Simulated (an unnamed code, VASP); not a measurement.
## AlP: VASP beside the unnamed code

```
CELL_PARAMETERS angstrom
0.00000 2.66986 2.66986
2.66986 0.00000 2.66986
2.66986 2.66986 0.00000
ATOMIC_POSITIONS crystal
P 0.75000 0.75000 0.75000
Al 0.00000 0.00000 0.00000
```

Alike in both runs: task single point; functional RPBE; dispersion D3(BJ); k mesh 8 × 8 × 8; no spin polarisation.

|  | VASP | unnamed code |
| --- | --- | --- |
| version | VASP 6.6.1 | unnamed code |
| potentials or method | VASP PAW PBE potentials, release 64 (P, Al) | unnamed-code PAW |
| plane-wave cutoff (eV) | 500 | 420 |
| occupations | methfessel-paxton of order 1, width 0.05 eV | cold, width 0.05 eV |
| valence electrons in the cell | 8 | 8 |

VASP gave:

```
gap on the k mesh at the Fermi level (eV) : 1.51
least direct gap on the mesh (eV)         : 3.74
pressure (GPa)                            : -1.3
```

Task: Estimate the unnamed code's values.

Result: gap on the k mesh at the Fermi level (eV): 1.51; least direct gap on the mesh (eV): 3.75; pressure (GPa): -1.0.

VASP's potentials were made for PBE, not for RPBE.

Cost of the runs:

- unnamed code: 1.5 s of wall time on 1 thread of an Arm Neoverse V2, started by `dft run input.yaml --threads 1 --pin off --max-ram 2560MiB --backend cpu --events-out ev --progress --plain --runs-dir out`.

Each run was timed once on a shared host, so it is rough. A time includes anything else that the run computed. The unnamed code was a development build. These times show the scale of the cost.
